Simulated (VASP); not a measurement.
Here is a VASP 6.6.1 calculation.

The input INCAR:

```
SYSTEM = C
ALGO = Normal
EDIFF = 1E-6
ENCUT = 520
GGA = PE
GGA_COMPAT = .FALSE.
ISIF = 2
ISMEAR = -1
LASPH = .TRUE.
LCHARG = .FALSE.
LREAL = Auto
LWAVE = .FALSE.
NBANDS = 86
NELM = 120
NELMDL = -8
PREC = Accurate
SIGMA = 0.02
```

File KPOINTS:

```
k-points
0
G
  1 1 1
  0 0 0
```

File POSCAR:

```
C
1.0
    9.8640000000      0.0000000000      0.0000000000
   -4.9320000000      8.5424750000      0.0000000000
    0.0000000000      0.0000000000     11.0000000000
C
32
Direct
   -0.0005363765      0.0035703938      0.0930090909
    0.1640513068      0.0827863119      0.0958818182
   -0.0002769514      0.2484525855      0.0960181818
    0.1696361564      0.3358862625      0.0941636364
   -0.0005954596      0.4984035657      0.0909727273
    0.1643024160      0.5813420584      0.0955545455
   -0.0026128905      0.7545471307      0.0844545455
    0.1645456409      0.8340791164      0.0958545455
    0.2461591488      0.0016856941      0.1016363636
    0.4147833128      0.0862981747      0.0978909091
    0.2511340148      0.2533223685      0.0893636364
    0.4168440907      0.3331001847      0.0802727273
    0.2502056355      0.5021144340      0.0926727273
    0.4199282771      0.5879911852      0.0912272727
    0.2505934690      0.7494432234      0.0984363636
    0.4152507521      0.8323465974      0.0973636364
    0.4962487912      0.0005267794      0.0955363636
    0.6612329394      0.0774131619      0.0898636364
    0.5025509386      0.2542705715      0.0903000000
    0.6665364277      0.3341069187      0.0810272727
    0.5010196896      0.5018568974      0.0862090909
    0.6675769577      0.5855797061      0.0870090909
    0.5013128982      0.7516322846      0.0896363636
    0.6689500188      0.8358116354      0.0940545455
    0.7470782812      0.0029967896      0.0971000000
    0.9154527424      0.0829736113      0.0912545455
    0.7474965505      0.2472234335      0.0860000000
    0.9108773018      0.3302906944      0.0917636364
    0.7518320104      0.5032382301      0.0801454545
    0.9177458874      0.5868908016      0.0825545455
    0.7513224810      0.7543481251      0.0863636364
    0.9167001384      0.8356711609      0.0833636364
```

Potentials or basis: VASP PAW PBE potentials, release 64 (C).

Command:

```bash
$ cat potpaw_PBE.64/C/POTCAR > POTCAR
$ mpirun -np 1 vasp_gam > vasp.out
```

Question: What does it give for the largest force?

Answer: 3.025 eV/Å.

Forces in eV/Å, atoms in the order of the input:
```
C    0.429 -1.542 -0.475
C   -0.439  1.924 -0.132
C   -0.571  0.962 -0.340
C   -1.325 -0.323 -0.232
C   -1.555  0.383 -0.192
C    0.448  0.737 -0.105
C    2.380 -1.277  0.271
C    0.477  0.204  0.100
C    1.508 -0.541 -0.556
C    0.340 -0.226 -0.004
C    0.570 -1.418  0.089
C   -0.441  1.422  1.213
C    0.862  0.010  0.201
C   -0.624 -1.538 -0.400
C   -1.747 -0.100 -0.200
C   -0.067  0.714 -0.238
C   -0.088 -0.800  0.033
C   -1.035  2.819  0.370
C   -0.575 -1.432 -0.739
C    0.686  0.529  0.484
C   -0.023 -0.113 -0.181
C   -0.068  0.334 -0.600
C    0.136  0.633  0.858
C   -1.215  0.269 -0.350
C    2.232 -1.782 -0.807
C   -0.970  1.106  0.765
C   -1.002 -0.226  0.011
C    2.147  0.565 -0.016
C   -0.091 -0.695  0.172
C    0.342 -0.630  0.155
C    0.264 -1.126  0.238
C   -0.986  1.158  0.606
```

Caveat: the k points lie up to 0.74 Å⁻¹ apart; there is no dipole correction, which matters where the two faces differ.

Time and hardware: the PBE single point behind this (32 atoms in its input) took 4.1 min (wall time) on one MPI rank of Intel Xeon 8481C. The host was shared with other jobs.
